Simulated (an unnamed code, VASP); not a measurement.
**TaTe in VASP and in the unnamed code**

INCAR

```
SYSTEM = TaTe
PREC = Accurate
ENCUT = 520
EDIFF = 1E-6
ISMEAR = 0
SIGMA = 0.05
LREAL = .FALSE.
LASPH = .TRUE.
NELM = 150
ALGO = Normal
ISIF = 2
LWAVE = .FALSE.
LCHARG = .FALSE.
MAGMOM = 0 0 2 0 0 0
LORBIT = 11
LSORBIT = .TRUE.
GGA_COMPAT = .FALSE.
LORBMOM = .TRUE.
LMAXMIX = 4
GGA = PE
NBANDS = 29
```

File KPOINTS:

```
Automatic mesh
0
G
  10 10 10
  0 0 0
```

Contents of POSCAR:

```
TaTe
1.0
    0.0000000000      2.8479472292      2.8479472292
    2.8479472292      0.0000000000      2.8479472292
    2.8479472292      2.8479472292      0.0000000000
Ta Te
1 1
Direct
    0.5000000000      0.5000000000      0.5000000000
    0.0000000000      0.0000000000      0.0000000000
```

Input for the unnamed code:

```yaml
crystal:
  lattice:
    - [0.0, 2.8479472292, 2.8479472292]
    - [2.8479472292, 0.0, 2.8479472292]
    - [2.8479472292, 2.8479472292, 0.0]
  atoms:
    - { symbol: Ta, position: [0.5, 0.5, 0.5], spin: 2.0, spin_axis: [0.0, 0.0, 1.0] }
    - { symbol: Te, position: [0.0, 0.0, 0.0] }
basis:
  ecutwfc: 420
  ecutrho_ratio: 4
kpoints:
  mp_grid: { grid: [10, 10, 10] }
hamiltonian:
  xc: pbe
scf:
  occupations: { method: gaussian, width: 0.05 }
output:
  forces: true
  stress: true
  eigenvalues: true
  populations: true
  dos: { projected: true, de: 0.02 }
  write_density: true
  write_potential: true
  elf: true
  volumetric_format: npy
magnetization:
  noncollinear: true
  spin_orbit: true
```

Alike in both runs: task single point; functional PBE; k mesh 10 × 10 × 10; occupations gaussian, width 0.05 eV; non-collinear spin, spin-orbit coupling.

|  | VASP | unnamed code |
| --- | --- | --- |
| version | VASP 6.6.1 | unnamed code |
| potentials or method | VASP PAW PBE potentials, release 64 (Ta_pv, Te) | plane waves, PAW |
| plane-wave cutoff (eV) | 520 | 420 |
| valence electrons in the cell | 17 | 29 |

VASP gave:

| Item | Value |
| --- | --- |
| pressure (GPa) | 0.5 |
| net moment per atom (μB) | 0.11 |

Problem. Which values does the unnamed code return?

Solution. Pressure (GPa): 0.3; net moment per atom (μB): 0.11.

VASP's potentials hold 17 valence electrons a cell and the unnamed code's 29, so a difference there can come from the potentials and not from the codes. The unnamed code's warnings: stress scf threshold loose.

Time and hardware:

- unnamed code: 79 s of wall time on 2 threads of an Arm Neoverse V2, started by `dft run input.yaml --threads 2 --pin off --max-ram 2662MiB --backend cpu --events-out ev --progress --plain --runs-dir out`.

Each run was timed once on a host shared with other jobs, which can slow it. A run may also have computed things that aren't shown. The unnamed code was a development build. These times show the scale of the cost.
